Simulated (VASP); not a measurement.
Crystal: TiO.

```
CELL_PARAMETERS angstrom
0.00000 2.46929 2.46929
2.46929 0.00000 2.46929
2.46929 2.46929 0.00000
ATOMIC_POSITIONS crystal
Ti 0.00000 0.00000 0.00000
O 0.25000 0.25000 0.25000
```

Base run:

```yaml
Program: VASP 6.6.1
Functional: LDA
Potentials_or_basis: VASP PAW LDA potentials, release 64 (Ti_sv, O)
Cutoff: 600 eV
k_mesh: 7 × 7 × 7
Occupations: gaussian, width 0.05 eV
Spin: collinear spin
Starting_moments: "[1.53, -0.01] μB"
Hubbard_terms: Ti d U = 5.0 eV
```

Its results: pressure -23.9 GPa; site moments Ti -0.28; O -0.00 μB.

Task: The run is repeated on the same cell with these changes: moments at the start from [1.53, -0.01] to [1.54, 0.11]; fixed moment from none to 2.2 μB. What comes out?

Result: Pressure -3.6 GPa; site moments Ti +1.73; O +0.06 μB.

Caveats: the cell stands under tension; a moment this small can come from the mesh or the smearing (at least some runs); the total moment is fixed, so each spin has its own Fermi level and the state may be an excited one (at least some runs).

Timing: of two timed runs behind this (LDA+U single point; inputs of 2 atoms), the shorter took 24 s of wall time and the longer 46 s, on one MPI rank of Intel Xeon (Emerald Rapids) or Intel Xeon 8481C. Launch command: `mpirun -np 1 vasp_std > vasp.out`. The hosts were shared with other jobs, which can slow a run.
